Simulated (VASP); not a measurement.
BN, 2 atoms in the cell. The structure is orthorhombic, space group Fmm2 (No. 42). Conventional cell: a = 2.503 Å, b = 6.991 Å, c = 4.332 Å, α = 90.00°, β = 90.00°, γ = 90.00°. B (site symmetry mm2) has 3 N at 1.44 Å within 1.9 Å. N (site symmetry mm2) has 3 B at 1.44 Å within 1.9 Å. 

```yaml
Program: VASP 6.6.1
Task: single point
Functional: HSE06
Potentials_or_basis: VASP PAW PBE potentials, release 64 (B, N)
Cutoff: 520 eV
k_mesh: 6 × 6 × 6
Occupations: gaussian, width 0.01 eV
Spin: no spin polarisation
Dipole_correction: no
Grid_for_exact_exchange_PRECFOCK: Normal
Further_INCAR_settings: ALGO = Normal; EDIFF = 1e-06; NBANDS = 11
Share_of_exact_exchange: 0.25
Screening_parameter: 0.2079 1/Å
```

Potentials or basis: VASP PAW PBE potentials, release 64 (B, N).

Launch:

```sh
$ cat potpaw_PBE.64/B/POTCAR potpaw_PBE.64/N/POTCAR > POTCAR
$ cp INCAR.step1 INCAR
$ mpirun -np 1 vasp_std > vasp.out
$ cp INCAR.step2 INCAR
$ mpirun -np 1 vasp_std > vasp.out
```

Hardware: 1 thread of AMD EPYC 9755 128-Core Processor (shared host).

Problem. How long does it take, and how much memory?

Solution. Run time: 33 min on 1 thread of AMD EPYC 9755 128-Core Processor (shared host), peak memory 0.21 GiB. Counts: k points 46.
